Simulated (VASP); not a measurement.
InGa3Se2: single point with PBE

The system is InGa3Se2.

```
CELL_PARAMETERS angstrom
4.92844 0.00000 0.00000
0.00000 4.92844 0.00000
0.00000 0.00000 7.32134
ATOMIC_POSITIONS crystal
In 0.00000 0.00000 0.10514
Ga 0.00000 0.00000 0.46847
Ga 0.50000 0.00000 0.60148
Ga 0.00000 0.50000 0.60148
Se 0.50000 0.00000 0.93599
Se 0.00000 0.50000 0.93599
```

The cell was generated, and may not be a known phase.

* Program: VASP 6.6.1
* Task: single point
* Functional: PBE
* Potentials or basis: VASP PAW PBE potentials, release 64 (In_d, Ga_d, Se)
* Cutoff: 520 eV
* k mesh: 8 × 8 × 6
* Occupations: gaussian, width 0.1 eV
* Spin: no spin polarisation
* Dipole correction: no
* Further INCAR settings: ALGO = Normal; EDIFF = 1e-06; NBANDS = 41

| Item | Value |
| --- | --- |
| Pressure | 0.1 GPa |
| Largest force | 0.015 eV/Å |
| Band gap on the k mesh | zero (bands 32 and 33 overlap by 0.61 eV) |

Forces on the atoms (eV/Å):
```
In   0.000  0.000  0.011
Ga   0.000  0.000 -0.010
Ga   0.000  0.000 -0.015
Ga   0.000  0.000 -0.015
Se   0.000  0.000  0.014
Se   0.000  0.000  0.014
```

Levels at points of the mesh, in eV from the Fermi level:
```csv
k point,band 29,band 30,band 31,band 32,band 33,band 34,band 35,band 36
"(0.00, 0.00, 0.00)",-0.95,-0.80,-0.71,-0.32,-0.27,-0.27,0.82,3.30
"(0.50, 0.00, 0.00)",-1.68,-1.55,-0.90,-0.39,-0.33,2.30,2.36,2.96
"(0.50, 0.50, 0.00)",-2.77,-2.36,-0.47,0.05,0.71,4.11,4.11,4.23
"(0.00, 0.00, 0.50)",-1.27,-1.27,-0.46,-0.22,-0.22,0.52,1.58,4.17
"(0.50, 0.00, 0.50)",-1.68,-1.63,-1.54,-0.65,0.38,1.60,2.19,2.34
"(0.50, 0.50, 0.50)",-2.12,-1.01,-0.63,0.05,0.71,1.64,1.78,1.78
```

Run time: 5.3 min on 1 thread of Intel(R) Xeon(R) 6975P-C (Granite Rapids), on a shared host, peak memory 0.54 GiB.

Caveat: spin-orbit coupling is left out, which moves the levels of the heavy elements.
